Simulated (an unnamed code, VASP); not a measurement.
**One calculation of SbPt, two programs**

Contents of INCAR:

```
SYSTEM = SbPt
  PREC = Accurate
  ENCUT = 520
  EDIFF = 1E-6
  ISMEAR = 0
  SIGMA = 0.1
  LREAL = .False.
  LASPH = .True.
  NELM = 60
  ALGO = Normal
  ISIF = 2
  LWAVE = .False.
  LCHARG = .True.
  GGA = CA
  LELF = .True.
  LVHAR = .True.
  NBANDS = 23
```

KPOINTS

```
Automatic mesh
0
Gamma
  12 12 8
  0 0 0
```

File POSCAR:

```
SbPt
1.0
    4.2274972480      0.0000000000      0.0000000000
   -2.1137486240      3.6611200112      0.0000000000
    0.0000000000      0.0000000000      5.5473144763
Sb Pt
2 2
Direct
    0.3333333333      0.6666666667      0.2500000000
    0.6666666667      0.3333333333      0.7500000000
    0.0000000000      0.0000000000      0.0000000000
    0.0000000000      0.0000000000      0.5000000000
```

Input for the unnamed code:

```yaml
crystal:
  lattice:
    - [4.227497248, 0.0, 0.0]
    - [-2.113748624, 3.6611200112, 0.0]
    - [0.0, 0.0, 5.5473144763]
  atoms:
    - { symbol: Sb, position: [0.3333333333, 0.6666666667, 0.25] }
    - { symbol: Sb, position: [0.6666666667, 0.3333333333, 0.75] }
    - { symbol: Pt, position: [0.0, 0.0, 0.0] }
    - { symbol: Pt, position: [0.0, 0.0, 0.5] }
basis:
  ecutwfc: 420
kpoints:
  mp_grid: { grid: [12, 12, 8] }
  band_path:
    path:
      - [[0.0, 0.0, 0.0], [0.5, 0.0, 0.0], [0.33333333, 0.33333333, 0.0], [0.0, 0.0, 0.0], [0.0, 0.0, 0.5], [0.5, 0.0, 0.5], [0.33333333, 0.33333333, 0.5], [0.0, 0.0, 0.5]]
      - [[0.5, 0.0, 0.5], [0.5, 0.0, 0.0]]
      - [[0.33333333, 0.33333333, 0.5], [0.33333333, 0.33333333, 0.0]]
    npoints: 14
hamiltonian:
  xc: lda
scf:
  occupations: { method: gaussian, width: 0.1 }
  n_extra_bands: 10
output:
  forces: true
  stress: true
  eigenvalues: true
  populations: true
  dos: { projected: true, de: 0.02, nscf_kmesh: { grid: [18, 18, 12] } }
  bader: true
  write_density: true
  write_potential: true
  elf: true
  volumetric_format: npy
```

Alike in both runs: task single point; functional LDA; k mesh 12 × 12 × 8; occupations gaussian, width 0.1 eV; no spin polarisation.

```csv
,VASP,unnamed code
version,VASP 6.6.1,unnamed code
potentials or method,"VASP PAW LDA potentials, release 64 (Sb, Pt), cutoff 520 eV","scalar-relativistic, plane waves, PAW"
valence electrons in the cell,30,66
```

The unnamed code gave:

* gap on the k mesh at the Fermi level (eV): none
* pressure (GPa): -7.9
* traceless stress, the component that is largest in VASP (GPa): -0.74

**Question.** What did VASP give for the same quantities?

**Answer.** gap on the k mesh at the Fermi level (eV): none; pressure (GPa): -7.7; traceless stress, the component that is largest in VASP (GPa): -0.63.

LDA's correlation is that of Perdew and Zunger in VASP and of Perdew and Wang (1992) in the unnamed code. A gap of «none» marks a metal or a gap that the smearing closes. VASP's potentials hold 30 valence electrons a cell and the unnamed code's 66, so a difference there can come from the potentials and not from the codes.

Spin-orbit coupling is off throughout.

Cost of the runs:

|  | unnamed code | VASP |
| --- | --- | --- |
| wall time | 63 s | not given |
| run on | 1 thread | 1 core |
| processor | Intel Xeon Platinum 8488C (Sapphire Rapids) | AMD EPYC 7R13 (Zen 3) |
| launch command | `dft run input.yaml --threads 1 --pin off --max-ram 2560MiB --backend cpu --events-out ev --progress --plain --runs-dir out` | `mpirun -np 1 vasp_std > vasp.out` |

Each time is that of a single run on a shared host, so it is rough. A run may also have computed things that aren't shown. The unnamed code was a development build. These times show the scale of the cost.
